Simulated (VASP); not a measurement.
Write the native input for VASP 6.6.1 that does the following.

```yaml
Task: single point
Functional: PBE
Potentials_or_basis: VASP PAW PBE potentials, release 64 (Gd, Sc_sv, C)
Cutoff: 520 eV
k_mesh: 3 × 3 × 6
Occupations: gaussian, width 0.1 eV
Spin: collinear spin, ferromagnetic start
Starting_moments: "[7.0, 7.0, 7.0, 0.0, 0.0, 0.0] μB"
Dipole_correction: no
Further_INCAR_settings: ALGO = Normal; EDIFF = 1e-06; NBANDS = 50
```

The structure of Gd3ScC2 lies in POSCAR:

```
Gd3ScC2
1.0
    6.2562776300      0.0000000000      0.0000000000
   -3.1281388100      5.4180953600      0.0000000000
    0.0000000000      0.0000000000      3.6283210500
Gd Sc C
3 1 2
Direct
    0.0000000000      0.5000000000      0.0000000000
    0.5000000000      0.5000000000      0.0000000000
    0.5000000000      0.0000000000      0.0000000000
    0.0000000000      0.0000000000      0.5000000000
    0.6666666700      0.3333333300      0.5000000000
    0.3333333300      0.6666666700      0.5000000000
```

The cell was built from a structure type or drawn by symmetry, and may not be a known phase.

The input as run:

INCAR

```
SYSTEM = Gd3ScC2
PREC     = Accurate       ! precision mode
ENCUT    = 520            ! plane-wave cutoff, eV
EDIFF    = 1E-6           ! SCF threshold, eV
ISMEAR   = 0              ! smearing method
SIGMA    = 0.1            ! smearing width, eV
LREAL    = .False.        ! projectors in reciprocal space
LASPH    = .True.         ! aspherical terms in the spheres
NELM     = 150            ! most SCF steps
ALGO     = Normal         ! electronic algorithm
ISIF     = 2              ! what is computed and relaxed
LWAVE    = .False.        ! write WAVECAR
LCHARG   = .False.        ! write CHGCAR
ISPIN    = 2              ! spin polarisation
MAGMOM   = 7 7 7 0 0 0    ! initial moments
LORBIT   = 11             ! projections on sites
LMAXMIX  = 6              ! l up to which the mixer works
GGA      = PE             ! functional
NBANDS   = 50             ! bands
```

KPOINTS

```
Automatic mesh
0
Gamma
  3 3 6
  0 0 0
```

Potentials or basis: VASP PAW PBE potentials, release 64 (Gd, Sc_sv, C).

Run with:

```bash
$ cat potpaw_PBE.64/Gd/POTCAR potpaw_PBE.64/Sc_sv/POTCAR potpaw_PBE.64/C/POTCAR > POTCAR
$ mpirun -np 1 vasp_std > vasp.out
```

It gave:

```yaml
Pressure: 1.5 GPa
Net_moment: 22.24 μB per cell
Site_moments: Gd +6.86; Sc +0.31; C -0.07 μB
Valence_electrons_inside_the_program's_atomic_spheres: Gd 15.30; Sc 9.20; C 2.25
```

Caveat: the k points lie up to 0.39 Å⁻¹ apart.

It took 15 min on 1 thread of Intel(R) Xeon(R) 6975P-C (Granite Rapids), with other jobs on the host, peak memory 0.37 GiB.
